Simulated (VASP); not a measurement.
# BP2 (P3m1) in VASP: single point with PBE

Aim: the single point of BP2 with PBE.

All numbers are computed with VASP 6.6.1; they aren't measurements. Logs are shortened: lines on timing, memory, paths and dates and some standing lists are left out, and cuts for length are marked.

## 1. The cell of the first run

Symmetry: P3m1, No. 156, trigonal system. The conventional cell has a = 3.147 Å, b = 3.147 Å, c = 8.394 Å, α = 90.00°, β = 90.00°, γ = 120.00°. Within 2.5 Å of B (site symmetry 3m) lie 4 P at 1.91 to 1.92 Å. Within 2.5 Å of B (site symmetry 3m) lie 4 P at 1.91 to 1.94 Å. Within 2.5 Å of P (site symmetry 3m) lie 1 B at 1.91 Å and 3 P at 2.17 Å. Within 2.5 Å of P (site symmetry 3m) lie 4 B at 1.91 to 1.92 Å. Within 2.6 Å of P (site symmetry 3m) lie 3 B at 1.94 Å. Within 2.9 Å of P (site symmetry 3m) lie 6 P at 2.17 to 2.78 Å and 1 B at 2.78 Å.

## 2. Single point, PBE (12.00 Å³/atom)

Contents of INCAR:

```
SYSTEM = BP2
  PREC = Accurate
  ENCUT = 500
  EDIFF = 1E-6
  ISMEAR = 0
  SIGMA = 0.1
  LREAL = .FALSE.
  LASPH = .TRUE.
  NELM = 120
  ALGO = Normal
  ISIF = 2
  LWAVE = .FALSE.
  LCHARG = .FALSE.
  GGA = PE
  NBANDS = 22
  GGA_COMPAT = .FALSE.
```

Contents of KPOINTS:

```
Automatic mesh
0
G
  12 12 4
  0 0 0
```

Contents of POSCAR:

```
BP2
1.0
    3.1468551444      0.0000000000      0.0000000000
   -1.5734275722      2.7252564971      0.0000000000
    0.0000000000      0.0000000000      8.3941775662
B P
2 4
Direct
    0.0000000000      0.0000000000      0.3382293471
    0.6666666667      0.3333333333      0.0367666784
    0.0000000000      0.0000000000      0.5652414975
    0.6666666667      0.3333333333      0.2637411540
    0.3333333333      0.6666666667      0.9572110990
    0.6666666667      0.3333333333      0.7058102242
```

Potentials or basis: VASP PAW PBE potentials, release 64 (B, P).

Run with:

```console
$ cat potpaw_PBE.64/B/POTCAR potpaw_PBE.64/P/POTCAR > POTCAR
$ mpirun -np 1 vasp_std > vasp.out
```

OUTCAR:

```text
SYSTEM = BP2
   PREC = Accurate
   ENCUT = 500
   EDIFF = 1E-6
   ISMEAR = 0
   LREAL = .FALSE.
   LASPH = .TRUE.
   NELM = 120
   ISIF = 2
   GGA = PE

 ion  position               nearest neighbor table
   1  0.000  0.000  0.338-   3 1.91   4 1.92   4 1.92   4 1.92
   2  0.667  0.333  0.037-   4 1.91   5 1.94   5 1.94   5 1.94
   3  0.000  0.000  0.565-   1 1.91   6 2.17   6 2.17   6 2.17
   4  0.667  0.333  0.264-   2 1.91   1 1.92   1 1.92   1 1.92
   5  0.333  0.667  0.957-   2 1.94   2 1.94   2 1.94   6 2.78   6 2.78   6 2.78
   6  0.667  0.333  0.706-   3 2.17   3 2.17   3 2.17   5 2.78   5 2.78   5 2.78

  LATTYP: Found a hexagonal cell.
 ALAT       =     3.1468551444
 C/A-ratio  =     2.6674814000

  Lattice vectors:

 A1 = (   3.1468551444,   0.0000000000,   0.0000000000)
 A2 = (  -1.5734275722,   2.7252564971,   0.0000000000)
 A3 = (   0.0000000000,   0.0000000000,   8.3941775662)

Analysis of symmetry for initial positions (statically):
=====================================================================
 Subroutine PRICEL returns:
 Original cell was already a primitive cell.

 Routine SETGRP: Setting up the symmetry group for a
 hexagonal supercell.

 Subroutine GETGRP returns: Found  6 space group operations
 (whereof  6 operations were pure point group operations)
 out of a pool of 24 trial point group operations.

The static configuration has the point symmetry C_3v.

Analysis of symmetry for dynamics (positions and initial velocities):
=====================================================================
 Subroutine PRICEL returns:
 Original cell was already a primitive cell.

 Routine SETGRP: Setting up the symmetry group for a
 hexagonal supercell.

 Subroutine GETGRP returns: Found  6 space group operations
 (whereof  6 operations were pure point group operations)
 out of a pool of 24 trial point group operations.

The dynamic configuration has the point symmetry C_3v.

 Subroutine INISYM returns: Found  6 space group operations
 (whereof  6 operations are pure point group operations),
 and found     1 'primitive' translations

----------------------------------------------------------------------------------------

                                     Primitive cell

  volume of cell :      71.9884

  direct lattice vectors                    reciprocal lattice vectors
     3.146855144  0.000000000  0.000000000     0.317777576  0.183468969  0.000000000
    -1.573427572  2.725256497  0.000000000     0.000000000  0.366937938  0.000000000
     0.000000000  0.000000000  8.394177566     0.000000000  0.000000000  0.119130194

  length of vectors
     3.146855144  3.146855144  8.394177566     0.366937938  0.366937938  0.119130194

  position of ions in fractional coordinates (direct lattice)
     0.000000000  0.000000000  0.338229347
     0.666666667  0.333333333  0.036766678
     0.000000000  0.000000000  0.565241497
     0.666666667  0.333333333  0.263741154
     0.333333333  0.666666667  0.957211099
     0.666666667  0.333333333  0.705810224

  ion indices of the primitive-cell ions
   primitive index   ion index
                 1           1
                 2           2
                 3           3
                 4           4
                 5           5
                 6           6

----------------------------------------------------------------------------------------

 KPOINTS: Automatic mesh

Automatic generation of k-mesh.
 Grid dimensions read from file:
 generate k-points for:   12   12    4

 Generating k-lattice:

  Cartesian coordinates                     Fractional coordinates (reciprocal lattice)
     0.026481465  0.015289081  0.000000000     0.083333333  0.000000000  0.000000000
     0.000000000  0.030578162  0.000000000     0.000000000  0.083333333  0.000000000
     0.000000000  0.000000000  0.029782548     0.000000000  0.000000000  0.250000000

  Length of vectors
     0.030578162  0.030578162  0.029782548

  Shift w.r.t. Gamma in fractional coordinates (k-lattice)
     0.000000000  0.000000000  0.000000000

 Subroutine IBZKPT returns following result:
 ===========================================

 Found     69 irreducible k-points:

 Following reciprocal coordinates:
            Coordinates               Weight
  0.000000  0.000000  0.000000      1.000000
  0.083333  0.000000  0.000000      6.000000
  0.166667 -0.000000  0.000000      6.000000
  0.250000 -0.000000  0.000000      6.000000
  0.333333  0.000000  0.000000      6.000000
  0.416667  0.000000  0.000000      6.000000
[... 16 lines left out ...]
  0.166667 -0.000000  0.250000      6.000000
  0.000000  0.166667  0.250000      6.000000
 [... further k-points ...]
   k-points           NKPTS =     69   k-points in BZ     NKDIM =     69   number of bands    NBANDS=     22
   number of dos      NEDOS =    301   number of ions     NIONS =      6
   total plane-waves  NPLWV =  36864
   dimension x,y,z NGX =    24 NGY =   24 NGZ =   64
   dimension x,y,z NGXF=    48 NGYF=   48 NGZF=  128
   ions per type =               2   4
   NGX,Y,Z   is equivalent  to a cutoff of  12.68, 12.68, 12.68 a.u.
   NGXF,Y,Z  is equivalent  to a cutoff of  25.36, 25.36, 25.35 a.u.
 SYSTEM =  BP2
   PREC   = accura    normal or accurate (medium, high low for compatibility)
   ISTART =      0    job   : 0-new  1-cont  2-samecut
   ICHARG =      2    charge: 1-file 2-atom 10-const
   ISPIN  =      1    spin polarized calculation?
   LNONCOLLINEAR =      F non collinear calculations
   LSORBIT =      F    spin-orbit coupling
   LASPH  =      T    aspherical Exc in radial PAW
   ENCUT  =  500.0 eV  36.75 Ry    6.06 a.u.   5.74  5.74 15.30*2*pi/ulx,y,z
   NELM   =    120;   NELMIN=  2; NELMDL= -5     # of ELM steps
   EDIFF  = 0.1E-05   stopping-criterion for ELM
   LREAL  =      F    real-space projection
   EDIFFG = 0.1E-04   stopping-criterion for IOM
   NSW    =      0    number of steps for IOM
   IBRION =     -1    ionic relax: 0-MD 1-quasi-New 2-CG
   NFREE  =      0    steps in history (QN), initial steepest desc. (CG)
   ISIF   =      2    stress and relaxation
   ISYM   =      2    0-nonsym 1-usesym 2-fastsym
   POTIM  = 0.5000    time-step for ionic-motion
   TEBEG  =    0.0;   TEEND  =   0.0 temperature during run
   PSTRESS=    0.0 pullay stress
   NELECT =      26.0000    total number of electrons
   NUPDOWN=      -1.0000    fix difference up-down
   EMIN   =  10.00;   EMAX   =-10.00  energy-range for DOS
   EFERMI =   0.00;   METHOD = LEGACY
   ISMEAR =     0;   SIGMA  =   0.10  broadening in eV -4-tet -1-fermi 0-gaus
   EFERMI_NEDOS =   21; number of points for ismear=-14 and -15
   IALGO  =     38    algorithm
   IMIX   =      4    mixing-type and parameters
     AMIX     =   0.40;   BMIX     =  1.00
     AMIX_MAG =   1.60;   BMIX_MAG =  1.00
  volume/ion in A,a.u.               =      12.00        80.97
  Fermi-wavevector in a.u.,A,eV,Ry     =   1.165857  2.203150 18.493337  1.359222
  Thomas-Fermi vector in A             =   2.302377
   LORBIT       =      0    0 simple, 1 ext, 2 COOP (PROOUT), +10 PAW based schemes
   GGA     = PE    functional components
   LHFCALC =     F    Hartree Fock is set to
   AEXX    =    0.0000 exact exchange contribution
   IVDW    =     0    specifies the selected vdW correction
   LEPSILON=     F    determine dielectric tensor
   LRPA    =     F    only Hartree local field effects (RPA)
 non-spin polarized calculation
 Gauss-broadening in eV      SIGMA  =   0.10
  energy-cutoff  :      500.00
  volume of cell :       71.99
 maximum number of plane-waves:      1842
 NGX is ok and might be reduce to    24

 number of electron      26.0000002 magnetization

 Free energy of the ion-electron system (eV)
  ---------------------------------------------------
  ext. energy  EPLUGINS =         0.00000000
  ---------------------------------------------------
  free energy    TOTEN  =       -35.07225859 eV

  energy without entropy =      -35.06836178  energy(sigma->0) =      -35.07031018

 E-fermi :   9.8726     XC(G=0): -11.2647

 val. band max:        9.8685629529   @ k =   0.0833   0.0833   0.0000
 cond. band min:       9.8770430501   @ k =   0.0833   0.0000   0.0000
 fundamental gap:      0.0084800971
 Fermi energy:         9.8726492384

 k-point     1 :       0.0000    0.0000    0.0000
  band No.  band energies     occupation
      1      -8.0519      2.00000
      2      -6.1293      2.00000
      3      -5.1112      2.00000
      4      -0.1049      2.00000
      5       1.1272      2.00000
      6       6.8587      2.00000
[... 14 lines left out ...]
     21      13.8618      0.00000
     22      13.8618      0.00000

 k-point     2 :       0.0833    0.0000    0.0000
  band No.  band energies     occupation
      1      -7.9289      2.00000
      2      -6.0136      2.00000
      3      -4.9956      2.00000
      4      -0.0209      2.00000
      5       1.2316      2.00000
      6       5.9927      2.00000
[... 14 lines left out ...]
     21      14.3409      0.00000
     22      14.5592      0.00000

 k-point     3 :       0.1667   -0.0000    0.0000
  band No.  band energies     occupation
      1      -7.5619      2.00000
      2      -5.6692      2.00000
      3      -4.6520      2.00000
      4       0.1982      2.00000
      5       1.5336      2.00000
      6       4.2822      2.00000
[... 14 lines left out ...]
     21      15.4922      0.00000
     22      15.5816      0.00000
[... 476 lines left out ...]
 k-point    23 :       0.1667   -0.0000    0.2500
  band No.  band energies     occupation
      1      -7.5274      2.00000
      2      -5.9250      2.00000
      3      -4.2468      2.00000
      4      -0.6603      2.00000
      5       2.6407      2.00000
      6       4.3575      2.00000
[... 14 lines left out ...]
     21      15.1955      0.00000
     22      15.3355      0.00000

 k-point    24 :       0.0000    0.1667    0.2500
  band No.  band energies     occupation
      1      -7.5275      2.00000
      2      -5.9249      2.00000
      3      -4.2467      2.00000
      4      -0.6623      2.00000
      5       2.6659      2.00000
      6       4.3319      2.00000
[... 14 lines left out ...]
     21      15.3972      0.00000
     22      15.5915      0.00000

 [... further k-points ...]

------------------------ aborting loop because EDIFF is reached ----------------------------------------

  FORCE on cell =-STRESS in cart. coord.  units (eV):
  Direction    XX          YY          ZZ          XY          YZ          ZX
  --------------------------------------------------------------------------------------
  -------------------------------------------------------------------------------------
  Total        7.7276397      7.7276397      7.7802641      0.0000000      0.0000000      0.0000000
  in kB      171.9868169    171.9868169    173.1580288      0.0000000      0.0000000      0.0000000
  external PRESSURE =     172.3772209 kB  Pullay stress =       0.0000000 kB

 VOLUME and BASIS-vectors are now :
 -----------------------------------------------------------------------------
  energy-cutoff  :      500.00
  volume of cell :       71.99
      direct lattice vectors                 reciprocal lattice vectors
     3.146855144  0.000000000  0.000000000     0.317777576  0.183468969  0.000000000
    -1.573427572  2.725256497  0.000000000     0.000000000  0.366937938  0.000000000
     0.000000000  0.000000000  8.394177566     0.000000000  0.000000000  0.119130194

 POSITION                                       TOTAL-FORCE (eV/Angst)
 -----------------------------------------------------------------------------------
      0.00000      0.00000      2.83916         0.000000     -0.000000     -0.004216
      1.57343      0.90842      0.30863        -0.000000      0.000000     -0.003565
      0.00000      0.00000      4.74474        -0.000000      0.000000      0.056227
      1.57343      0.90842      2.21389        -0.000000      0.000000      0.002501
     -0.00000      1.81684      8.03500        -0.000000      0.000000      0.025321
      1.57343      0.90842      5.92470         0.000000     -0.000000     -0.076269
 -----------------------------------------------------------------------------------
    total drift:                               -0.000000     -0.000000     -0.000033

  FREE ENERGIE OF THE ION-ELECTRON SYSTEM (eV)
  ---------------------------------------------------
  free  energy   TOTEN  =       -35.0722585923 eV

  energy  without entropy=      -35.0683617774  energy(sigma->0) =      -35.07031018
```

Run time: 2.3 min. Hardware: 1 thread of Intel Xeon 8481C, shared host; peak memory 0.22 GiB.

Results:

| Property | Result |
| --- | --- |
| Free energy | -35.0723 eV |
| Pressure | 17.2 GPa |
| Largest force | 0.076 eV/Å |
| Band gap on the k mesh | zero (bands 13 and 14 overlap by 2.03 eV) |

Forces on the atoms (eV/Å):
```
B    0.000  0.000 -0.004
B    0.000  0.000 -0.004
P    0.000  0.000  0.056
P    0.000  0.000  0.003
P    0.000  0.000  0.025
P    0.000  0.000 -0.076
```

Stress tensor (GPa, compression positive):
```
17.20  0.00  0.00
 0.00 17.20  0.00
 0.00  0.00 17.32
```

Levels at points of the mesh, in eV from the Fermi level:
```csv
k point,band 10,band 11,band 12,band 13,band 14,band 15,band 16,band 17
"(0.00, 0.00, 0.00)",-1.98,-1.54,-1.54,0.01,1.75,1.75,2.07,3.04
"(0.50, 0.00, 0.00)",-4.40,-4.29,-3.62,-3.49,-0.46,1.14,2.01,2.25
"(0.00, 0.00, 0.50)",-2.29,-1.22,-1.22,1.41,1.41,1.77,2.13,3.01
"(0.50, 0.00, 0.50)",-4.77,-3.18,-3.09,-2.40,-0.62,0.91,0.96,1.57
```

Caveat: the cell stands under pressure.
